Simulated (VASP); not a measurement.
The system is TlCl.

```xyz
2
Lattice="3.8340 0.0000 0.0000 0.0000 3.8340 0.0000 0.0000 0.0000 3.8340" Properties=species:S:1:pos:R:3 pbc="T T T"
Tl    0.0000    0.0000    0.0000
Cl    1.9170    1.9170    1.9170
```

| Item | Value |
| --- | --- |
| Program | VASP 6.6.1 |
| Task | relaxation of cell and atoms |
| Functional | PBEsol |
| Potentials or basis | VASP PAW PBE potentials, release 64 (Tl_d, Cl) |
| Cutoff | 500 eV |
| k mesh | 7 × 7 × 7 |
| Occupations | fermi-dirac, width 0.05 eV |
| Spin | no spin polarisation |

At the start: pressure -1.4 GPa; volume 28.18 Å³/atom.

Q: Where does the relaxation end?

A: Over 3 steps the energy falls by 6.9 meV/atom and the volume is 26.72 Å³/atom (-5.2 %); space group Pm-3m (No. 221, to 0.1 Å) before and after.

The path:
| step | energy change (eV) | largest force (eV/Å) | pressure (GPa) | volume (Å³) |
| --- | --- | --- | --- | --- |
| 1 | 0.0000 | 0.0000 | -1.42 | 56.36 |
| 2 | -0.0123 | 0.0000 | -0.51 | 54.35 |
| 3 | -0.0138 | 0.0000 | -0.01 | 53.43 |

Final structure:
```
Tl Cl
1.0
     3.76650    0.00000    0.00000
     0.00000    3.76650    0.00000
     0.00000    0.00000    3.76650
Tl Cl
1 1
Direct
  0.00000 0.00000 0.00000
  0.50000 0.50000 0.50000
```

Caveat: the PAW data sets were made with another functional, which shifts forces and pressure a little.

The PBEsol cell relaxation behind this (2 atoms in its input) needed 25 s (wall time) on one MPI rank of Intel Xeon Platinum 8375C (Ice Lake). The command was `mpirun -np 1 vasp_std > vasp.out`. The host was shared with other jobs, which can slow a run.
